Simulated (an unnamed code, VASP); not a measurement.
## One calculation of CdS, two programs

```xyz
2
Lattice="0.0000 3.0274 3.0274 3.0274 0.0000 3.0274 3.0274 3.0274 0.0000" Properties=species:S:1:pos:R:3 pbc="T T T"
Cd    0.0000    0.0000    0.0000
S     1.5137    1.5137    1.5137
```

Change from the starting cell: hydrostatic strain +3.0%.

Alike in both runs: task single point; functional r2SCAN; k mesh 8 × 8 × 8; occupations fermi-dirac, width 0.02 eV; non-collinear spin, spin-orbit coupling.

```csv
,VASP,unnamed code
version,VASP 6.6.1,unnamed code
potentials or method,"VASP PAW PBE potentials, release 64 (Cd, S)","plane waves, PAW"
plane-wave cutoff (eV),520,500
valence electrons in the cell,18,26
```

```csv
,VASP,unnamed code,unnamed code less VASP
pressure (GPa),-4.2,-4.5,-0.22
```

VASP's potentials were made for PBE, not for r2SCAN. VASP's potentials hold 18 valence electrons a cell and the unnamed code's 26, so a difference there can come from the potentials and not from the codes.

Run times:

- unnamed code: 11 s of wall time on 1 NVIDIA H100 GPU, with 2 threads of an AMD EPYC 7R13 (Zen 3).

Each time is that of a single run on a host shared with other jobs, which can slow it. A run may also have computed things that aren't shown. The unnamed code was a development build.
